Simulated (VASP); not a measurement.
## SnSe: single point with RPBE+D3(BJ)

The system is SnSe.

```
Sn Se
1.0
    11.57028    0.00000    0.00000
     0.00000    4.24514    0.00000
     0.00000    0.00000    4.51869
Sn Se
4 4
Direct
  0.87700 0.75000 0.90900
  0.62300 0.25000 0.40900
  0.37700 0.75000 0.59100
  0.12300 0.25000 0.09100
  0.64300 0.75000 0.98400
  0.85700 0.25000 0.48400
  0.14300 0.75000 0.51600
  0.35700 0.25000 0.01600
```

| Quantity | Value |
| --- | --- |
| Program | VASP 6.6.1 |
| Task | single point |
| Functional | RPBE |
| Dispersion | D3(BJ) |
| Potentials or basis | VASP PAW PBE potentials, release 64 (Sn_d, Se) |
| Cutoff | 520 eV |
| k mesh | 3 × 6 × 6 |
| Occupations | fermi-dirac, width 0.05 eV |
| Spin | no spin polarisation |

```
Pressure                   : -10.0 GPa
Largest force              : 0.107 eV/Å
Band gap on the k mesh     : 0.61 eV (least direct gap 0.77 eV)
Dispersion energy per atom : -1.473 eV
```

Forces on the atoms (eV/Å):
```
Sn   0.067  0.000 -0.084
Sn  -0.067  0.000 -0.084
Sn   0.067  0.000  0.084
Sn  -0.067  0.000  0.084
Se  -0.065  0.000  0.061
Se   0.065  0.000  0.061
Se  -0.065  0.000 -0.061
Se   0.065  0.000 -0.061
```

Stress tensor (GPa, compression positive):
```
 -8.21   0.00   0.00
  0.00 -10.88   0.00
  0.00   0.00 -11.03
```

Levels at points of the mesh, in eV from the valence-band top:
```tsv
k point	band 38	band 39	band 40	band 41	band 42	band 43
(0.00, 0.00, 0.00)	-1.13	-0.71	-0.51	0.90	2.97	3.17
(0.00, 0.50, 0.00)	-0.95	-0.71	-0.71	1.03	1.03	1.36
(0.00, 0.00, 0.50)	-0.70	-0.29	-0.29	1.32	1.32	1.62
(0.00, 0.50, 0.50)	-2.10	-1.41	-1.41	2.87	2.87	3.10
```

It took 8.7 min on 1 thread of AMD EPYC 7R13, on a shared host, peak memory 0.49 GiB.

Caveat: the cell stands under tension; the dispersion term is far too large for a dense solid, which distorts pressure and volume; semilocal functionals underestimate gaps, and a narrow one can read as zero; the PAW data sets were made with another functional, which shifts forces and pressure a little; spin-orbit coupling is left out, which moves the levels of the heavy elements. A k mesh can miss the band edges.
